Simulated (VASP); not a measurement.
# Li (R-3m) in VASP: further runs

Runs on Li. Level: PBEsol. Tasks: single point.

Everything below comes from runs of VASP 6.6.1. Logs are shortened: lines on timing, memory, paths and dates and some standing lists are left out, and cuts for length are marked.

### Step 1. The cell of the first run

Symmetry: R-3m, No. 166, trigonal system. Conventional cell: a = 5.225 Å, b = 5.225 Å, c = 2.720 Å, α = 90.00°, β = 90.00°, γ = 120.00°. Within 3.6 Å of Li (site symmetry -3m) lie 14 Li at 2.72 to 3.52 Å.

### Step 2. Single point, PBEsol

INCAR

```
ALGO = Fast
EDIFF = 1E-6
ENCUT = 520
GGA = PS
ISIF = 2
ISMEAR = 0
LASPH = True
LCHARG = True
LELF = True
LREAL = False
LVHAR = True
LWAVE = False
NBANDS = 8
NELM = 100
PREC = Accurate
SIGMA = 0.15
```

KPOINTS

```
k-points
0
Gamma
  22 22 22
```

POSCAR

```
Li
1.0
   -1.9397884653      1.7550467067      1.7550467067
    1.7550467067     -1.9397884653      1.7550467067
    1.7550467067      1.7550467067     -1.9397884653
Li
1
Direct
    0.0000000000      0.0000000000      0.0000000000
```

Potentials or basis: VASP PAW PBE potentials, release 64 (Li_sv).

On the command line:

```
$ cat potpaw_PBE.64/Li_sv/POTCAR > POTCAR
$ mpirun -np 1 vasp_std > vasp.out
```

OUTCAR:

```text
EDIFF = 1E-6
   ENCUT = 520
   GGA = PS
   ISIF = 2
   ISMEAR = 0
   LASPH = True
   LREAL = False
   NELM = 100
   PREC = Accurate

 ion  position               nearest neighbor table
   1  0.000  0.000  0.000-

  LATTYP: Found a trigonal (rhomboedric) cell.
 ALAT       =     3.1501043118
 COS(alpha) =    -0.3757523646

  Lattice vectors:

 A1 = (  -1.9397884653,   1.7550467067,   1.7550467067)
 A2 = (   1.7550467067,  -1.9397884653,   1.7550467067)
 A3 = (   1.7550467067,   1.7550467067,  -1.9397884653)

Analysis of symmetry for initial positions (statically):
=====================================================================
 Subroutine PRICEL returns:
 Original cell was already a primitive cell.

 Routine SETGRP: Setting up the symmetry group for a
 trigonal (rhombohedral) supercell.

 Subroutine GETGRP returns: Found 12 space group operations
 (whereof 12 operations were pure point group operations)
 out of a pool of 12 trial point group operations.

The static configuration has the point symmetry D_3d.

Analysis of symmetry for dynamics (positions and initial velocities):
=====================================================================
 Subroutine PRICEL returns:
 Original cell was already a primitive cell.

 Routine SETGRP: Setting up the symmetry group for a
 trigonal (rhombohedral) supercell.

 Subroutine GETGRP returns: Found 12 space group operations
 (whereof 12 operations were pure point group operations)
 out of a pool of 12 trial point group operations.

The dynamic configuration has the point symmetry D_3d.

 Subroutine INISYM returns: Found 12 space group operations
 (whereof 12 operations are pure point group operations),
 and found     1 'primitive' translations

----------------------------------------------------------------------------------------

                                     Primitive cell

  volume of cell :      21.4375

  direct lattice vectors                    reciprocal lattice vectors
    -1.939788465  1.755046707  1.755046707     0.031840949  0.302489017  0.302489017
     1.755046707 -1.939788465  1.755046707     0.302489017  0.031840949  0.302489017
     1.755046707  1.755046707 -1.939788465     0.302489017  0.302489017  0.031840949

[... 79 lines left out ...]
   ENCUT  =  520.0 eV  38.22 Ry    6.18 a.u.   5.86  5.86  5.86*2*pi/ulx,y,z
   NELM   =    100;   NELMIN=  2; NELMDL= -5     # of ELM steps
   EDIFF  = 0.1E-05   stopping-criterion for ELM
   LREAL  =      F    real-space projection
   EDIFFG = 0.1E-04   stopping-criterion for IOM
   NSW    =      0    number of steps for IOM
   IBRION =     -1    ionic relax: 0-MD 1-quasi-New 2-CG
   NFREE  =      0    steps in history (QN), initial steepest desc. (CG)
   ISIF   =      2    stress and relaxation
   ISYM   =      2    0-nonsym 1-usesym 2-fastsym
   POTIM  = 0.5000    time-step for ionic-motion
   TEBEG  =    0.0;   TEEND  =   0.0 temperature during run
   PSTRESS=    0.0 pullay stress
   NELECT =       3.0000    total number of electrons
   NUPDOWN=      -1.0000    fix difference up-down
   EMIN   =  10.00;   EMAX   =-10.00  energy-range for DOS
   EFERMI =   0.00;   METHOD = LEGACY
   ISMEAR =     0;   SIGMA  =   0.15  broadening in eV -4-tet -1-fermi 0-gaus
   EFERMI_NEDOS =   21; number of points for ismear=-14 and -15
   IALGO  =     68    algorithm
   IMIX   =      4    mixing-type and parameters
     AMIX     =   0.40;   BMIX     =  1.00
     AMIX_MAG =   1.60;   BMIX_MAG =  1.00
  volume/ion in A,a.u.               =      21.44       144.67
  Fermi-wavevector in a.u.,A,eV,Ry     =   0.849944  1.606162  9.828924  0.722406
  Thomas-Fermi vector in A             =   1.965845
   LORBIT       =      0    0 simple, 1 ext, 2 COOP (PROOUT), +10 PAW based schemes
   GGA     = PS    functional components
   LHFCALC =     F    Hartree Fock is set to
   AEXX    =    0.0000 exact exchange contribution
   IVDW    =     0    specifies the selected vdW correction
   LEPSILON=     F    determine dielectric tensor
   LRPA    =     F    only Hartree local field effects (RPA)
 non-spin polarized calculation
 RMM-DIIS sequential band-by-band and
 Gauss-broadening in eV      SIGMA  =   0.15
  energy-cutoff  :      520.00
  volume of cell :       21.44
 maximum number of plane-waves:       604
   NGX = 11   NGY = 11   NGZ = 11

 number of electron       2.9999998 magnetization

 Free energy of the ion-electron system (eV)
  ---------------------------------------------------
  ext. energy  EPLUGINS =         0.00000000
  ---------------------------------------------------
  free energy    TOTEN  =        -1.93549002 eV

  energy without entropy =       -1.92953908  energy(sigma->0) =       -1.93251455

 E-fermi :   0.4589     XC(G=0):  -6.8823

 val. band max:        0.4498057022   @ k =  -0.4091   0.5000   0.0455
 cond. band min:       0.4593317380   @ k =   0.5000   0.2273  -0.0000
 fundamental gap:      0.0095260358
 Fermi energy:         0.4588818401

 k-point     1 :       0.0000    0.0000    0.0000
  band No.  band energies     occupation
      1     -45.6116      2.00000
      2      -2.9993      2.00000
      3      13.0496      0.00000
      4      13.0496      0.00000
      5      16.6772      0.00000
      6      17.2715      0.00000
      7      17.2715      0.00000
      8      18.1667      0.00000
[... 243 lines left out ...]
 k-point    24 :      -0.4545    0.0455   -0.0000
  band No.  band energies     occupation
      1     -45.5847      2.00000
      2       0.6772      0.03958
      3       5.1624      0.00000
      4       9.8187      0.00000
      5      10.9874      0.00000
      6      14.2932      0.00000
      7      16.3555      0.00000
      8      20.1117      0.00000

 [... further k-points ...]

------------------------ aborting loop because EDIFF is reached ----------------------------------------

  FORCE on cell =-STRESS in cart. coord.  units (eV):
  Direction    XX          YY          ZZ          XY          YZ          ZX
  --------------------------------------------------------------------------------------
  -------------------------------------------------------------------------------------
  Total       -0.1017951     -0.1017951     -0.1017951      0.2060138      0.2060138      0.2060138
  in kB       -7.6078776     -7.6078776     -7.6078776     15.3968824     15.3968824     15.3968824
  external PRESSURE =      -7.6078776 kB  Pullay stress =       0.0000000 kB

 VOLUME and BASIS-vectors are now :
 -----------------------------------------------------------------------------
  energy-cutoff  :      520.00
  volume of cell :       21.44
      direct lattice vectors                 reciprocal lattice vectors
    -1.939788465  1.755046707  1.755046707     0.031840949  0.302489017  0.302489017
     1.755046707 -1.939788465  1.755046707     0.302489017  0.031840949  0.302489017
     1.755046707  1.755046707 -1.939788465     0.302489017  0.302489017  0.031840949

 POSITION                                       TOTAL-FORCE (eV/Angst)
 -----------------------------------------------------------------------------------
      0.00000      0.00000      0.00000         0.000000      0.000000      0.000000
 -----------------------------------------------------------------------------------
    total drift:                                0.000000      0.000000     -0.000000

  FREE ENERGIE OF THE ION-ELECTRON SYSTEM (eV)
  ---------------------------------------------------
  free  energy   TOTEN  =        -1.9354900240 eV

  energy  without entropy=       -1.9295390777  energy(sigma->0) =       -1.93251455
```

It took 78 s on 1 thread of Intel Xeon Platinum 8375C at 2.90GHz (Ice Lake), shared host; peak memory 0.25 GiB.

What came out:

* Free energy: -1.9355 eV
* Band gap on the k mesh: zero (an odd number of electrons rules out a gap without spin polarisation)

Levels at points of the mesh, in eV from the Fermi level:
| k point | band 1 | band 2 | band 3 | band 4 | band 5 |
| --- | --- | --- | --- | --- | --- |
| (0.00, 0.00, 0.00) | -46.07 | -3.46 | 12.59 | 12.59 | 16.22 |
| (0.50, 0.00, 0.00) | -46.04 | 0.79 | 3.86 | 9.43 | 11.15 |
| (0.50, 0.50, 0.00) | -46.06 | -0.16 | 2.48 | 9.01 | 12.62 |
| (0.50, 0.50, 0.50) | -46.04 | 4.76 | 5.81 | 5.81 | 7.69 |

Caveat: the cutoff is under 1.25 times the usual one of these potentials, so pressure, stress and relaxed cells hold a basis-set (Pulay) error; the PAW data sets were made with another functional, which shifts forces and pressure a little.

### Step 3. Single point, PBEsol

INCAR

```
SYSTEM = Li
  ALGO = Fast
  EDIFF = 1E-7
  ENCUT = 520
  GGA = PS
  ISIF = 2
  ISMEAR = 0
  LASPH = .TRUE.
  LCHARG = .FALSE.
  LREAL = .FALSE.
  LWAVE = .FALSE.
  NBANDS = 8
  NELM = 100
  PREC = Accurate
  SIGMA = 0.15
```

KPOINTS

```
k-points
0
G
  22 22 22
  0 0 0
```

POSCAR

```
Li
1.0
   -1.5370255138      1.7566005872      1.7566005872
    1.7566005872     -1.5370255138      1.7566005872
    1.7566005872      1.7566005872     -1.5370255138
Li
1
Direct
    0.0000000000      0.0000000000      0.0000000000
```

Potentials or basis: VASP PAW PBE potentials, release 64 (Li_sv).

On the command line:

```
$ cat potpaw_PBE.64/Li_sv/POTCAR > POTCAR
$ mpirun -np 1 vasp_std > vasp.out
```

OUTCAR:

```text
SYSTEM = Li
   EDIFF = 1E-7
   ENCUT = 520
   GGA = PS
   ISIF = 2
   ISMEAR = 0
   LASPH = .TRUE.
   LREAL = .FALSE.
   NELM = 100
   PREC = Accurate

 ion  position               nearest neighbor table
   1  0.000  0.000  0.000-

  LATTYP: Found a trigonal (rhomboedric) cell.
 ALAT       =     2.9212563523
 COS(alpha) =    -0.2711864407

  Lattice vectors:

 A1 = (  -1.5370255138,   1.7566005872,   1.7566005872)
[... 445 lines left out ...]
      7      17.7264      0.00000
      8      23.5187      0.00000

 [... further k-points ...]

------------------------ aborting loop because EDIFF is reached ----------------------------------------

  FORCE on cell =-STRESS in cart. coord.  units (eV):
  Direction    XX          YY          ZZ          XY          YZ          ZX
  --------------------------------------------------------------------------------------
  -------------------------------------------------------------------------------------
  Total       -0.1079422     -0.1079422     -0.1079422     -0.1111235     -0.1111235     -0.1111235
  in kB       -8.0672920     -8.0672920     -8.0672920     -8.3050528     -8.3050528     -8.3050528
  external PRESSURE =      -8.0672920 kB  Pullay stress =       0.0000000 kB

 VOLUME and BASIS-vectors are now :
 -----------------------------------------------------------------------------
  energy-cutoff  :      520.00
  volume of cell :       21.44
      direct lattice vectors                 reciprocal lattice vectors
    -1.537025514  1.756600587  1.756600587    -0.033735193  0.269881541  0.269881541
     1.756600587 -1.537025514  1.756600587     0.269881541 -0.033735193  0.269881541
     1.756600587  1.756600587 -1.537025514     0.269881541  0.269881541 -0.033735193

 POSITION                                       TOTAL-FORCE (eV/Angst)
 -----------------------------------------------------------------------------------
      0.00000      0.00000      0.00000         0.000000     -0.000000      0.000000
 -----------------------------------------------------------------------------------
    total drift:                               -0.000000      0.000000     -0.000000

  FREE ENERGIE OF THE ION-ELECTRON SYSTEM (eV)
  ---------------------------------------------------
  free  energy   TOTEN  =        -1.9422585316 eV

  energy  without entropy=       -1.9365548956  energy(sigma->0) =       -1.93940671
```

OSZICAR:

```text
N       E                     dE             d eps       ncg     rms          rms(c)
DAV:   1    -0.208549496915E+00   -0.20855E+00   -0.70100E+02 16544   0.258E+02
DAV:   2    -0.191841510072E+01   -0.17099E+01   -0.16716E+01 23816   0.338E+01
DAV:   3    -0.194477999282E+01   -0.26365E-01   -0.26346E-01 18312   0.317E+00
DAV:   4    -0.194516365658E+01   -0.38366E-03   -0.38366E-03 24848   0.330E-01
DAV:   5    -0.194516648346E+01   -0.28269E-05   -0.28269E-05 19224   0.159E-02    0.399E-01
RMM:   6    -0.194318255062E+01    0.19839E-02   -0.28833E-04 22591   0.988E-02    0.235E-01
RMM:   7    -0.194220439894E+01    0.97815E-03   -0.13372E-03 26565   0.206E-01    0.301E-02
RMM:   8    -0.194223825606E+01   -0.33857E-04   -0.20732E-04 26899   0.899E-02    0.414E-03
RMM:   9    -0.194225233421E+01   -0.14078E-04   -0.88438E-05 27594   0.594E-02    0.483E-03
RMM:  10    -0.194225675794E+01   -0.44237E-05   -0.29646E-05 27671   0.366E-02    0.538E-03
RMM:  11    -0.194226144292E+01   -0.46850E-05   -0.15630E-05 27237   0.276E-02    0.192E-02
RMM:  12    -0.194225916589E+01    0.22770E-05   -0.37241E-06 25325   0.163E-02    0.731E-03
RMM:  13    -0.194225849634E+01    0.66955E-06   -0.11001E-06 24994   0.871E-03    0.560E-04
RMM:  14    -0.194225853156E+01   -0.35226E-07   -0.47245E-07 20827   0.464E-03
   1 F= -.19422585E+01 E0= -.19394067E+01  d E =-.570364E-02
```

It took 95 s on 1 thread of Intel Xeon Platinum 8375C at 2.90GHz (Ice Lake), shared host; peak memory 0.24 GiB.

What came out:

```yaml
Free_energy: -1.9423 eV
Band_gap_on_the_k_mesh: zero (an odd number of electrons rules out a gap without spin polarisation)
```

Caveat: the cutoff is under 1.25 times the usual one of these potentials, so pressure, stress and relaxed cells hold a basis-set (Pulay) error; the PAW data sets were made with another functional, which shifts forces and pressure a little.

### Step 4. Single point, PBEsol

INCAR

```
PREC     = Accurate       # precision mode
ENCUT    = 520            # plane-wave cutoff, eV
EDIFF    = 1E-6           # SCF threshold, eV
ISMEAR   = 0              # smearing method
SIGMA    = 0.15           # smearing width, eV
LREAL    = F              # projectors in reciprocal space
LASPH    = T              # aspherical terms in the spheres
NELM     = 100            # most SCF steps
ALGO     = Fast           # electronic algorithm
ISIF     = 2              # what is computed and relaxed
LWAVE    = F              # write WAVECAR
LCHARG   = F              # write CHGCAR
GGA      = PS             # functional
NBANDS   = 8              # bands
```

KPOINTS

```
Automatic mesh
0
Gamma
  22 22 22
```

POSCAR

```
Li
1.0
   -1.1241605041      1.8084321153      1.8084321153
    1.8084321153     -1.1241605041      1.8084321153
    1.8084321153      1.8084321153     -1.1241605041
Li
1
Direct
    0.0000000000      0.0000000000      0.0000000000
```

Potentials or basis: VASP PAW PBE potentials, release 64 (Li_sv).

On the command line:

```
$ cat potpaw_PBE.64/Li_sv/POTCAR > POTCAR
$ mpirun -np 1 vasp_std > vasp.out
```

OUTCAR:

```text
PREC = Accurate
   ENCUT = 520
   EDIFF = 1E-6
   ISMEAR = 0
   LREAL = F
   LASPH = T
   NELM = 100
   ISIF = 2
   GGA = PS

 ion  position               nearest neighbor table
   1  0.000  0.000  0.000-

  LATTYP: Found a trigonal (rhomboedric) cell.
 ALAT       =     2.7936696781
 COS(alpha) =    -0.1019283747

  Lattice vectors:

 A1 = (  -1.1241605041,   1.8084321153,   1.8084321153)
 A2 = (   1.8084321153,  -1.1241605041,   1.8084321153)
[... 444 lines left out ...]
      7      17.7842      0.00000
      8      19.9758      0.00000

 [... further k-points ...]

------------------------ aborting loop because EDIFF is reached ----------------------------------------

  FORCE on cell =-STRESS in cart. coord.  units (eV):
  Direction    XX          YY          ZZ          XY          YZ          ZX
  --------------------------------------------------------------------------------------
  -------------------------------------------------------------------------------------
  Total       -0.0916312     -0.0916312     -0.0916312     -0.0792413     -0.0792413     -0.0792413
  in kB       -6.8482498     -6.8482498     -6.8482498     -5.9222675     -5.9222675     -5.9222675
  external PRESSURE =      -6.8482498 kB  Pullay stress =       0.0000000 kB

 VOLUME and BASIS-vectors are now :
 -----------------------------------------------------------------------------
  energy-cutoff  :      520.00
  volume of cell :       21.44
      direct lattice vectors                 reciprocal lattice vectors
    -1.124160504  1.808432115  1.808432115    -0.093606525  0.247388673  0.247388673
     1.808432115 -1.124160504  1.808432115     0.247388673 -0.093606525  0.247388673
     1.808432115  1.808432115 -1.124160504     0.247388673  0.247388673 -0.093606525

 POSITION                                       TOTAL-FORCE (eV/Angst)
 -----------------------------------------------------------------------------------
      0.00000      0.00000      0.00000        -0.000000      0.000000      0.000000
 -----------------------------------------------------------------------------------
    total drift:                                0.000000      0.000000     -0.000000

  FREE ENERGIE OF THE ION-ELECTRON SYSTEM (eV)
  ---------------------------------------------------
  free  energy   TOTEN  =        -1.8607401051 eV

  energy  without entropy=       -1.8558705134  energy(sigma->0) =       -1.85830531
```

Wall time 71 s (1 thread of Intel Xeon Platinum 8375C at 2.90GHz (Ice Lake), shared host); peak memory 0.24 GiB.

What came out:

| Quantity | Value |
| --- | --- |
| Free energy | -1.8607 eV |
| Band gap on the k mesh | zero (an odd number of electrons rules out a gap without spin polarisation) |

Caveat: the cutoff is under 1.25 times the usual one of these potentials, so pressure, stress and relaxed cells hold a basis-set (Pulay) error; the PAW data sets were made with another functional, which shifts forces and pressure a little.

### Step 5. Summary

```tsv
cell	further INCAR settings	gap on the mesh (eV)
a = 3.150 Å, angles 112.1°, 1 atom	ALGO = Fast; EDIFF = 1e-06; NBANDS = 8	none
a = 2.921 Å, angles 105.7°, 1 atom	ALGO = Fast; EDIFF = 1e-07; NBANDS = 8	none
a = 2.794 Å, angles 95.9°, 1 atom	ALGO = Fast; EDIFF = 1e-06; NBANDS = 8	none
```

Alike in all rows: task single point; level PBEsol; potentials or basis VASP PAW PBE potentials, release 64 (Li_sv); no spin polarisation; k mesh 22 × 22 × 22; cutoff (eV) 520; smearing gaussian 0.15 eV.

Caveats: the cutoff is under 1.25 times the usual one of these potentials, so pressure, stress and relaxed cells hold a basis-set (Pulay) error; the PAW data sets were made with another functional, which shifts forces and pressure a little.

Total energies depend on the potentials used, so only differences within one code and one set of settings carry meaning.
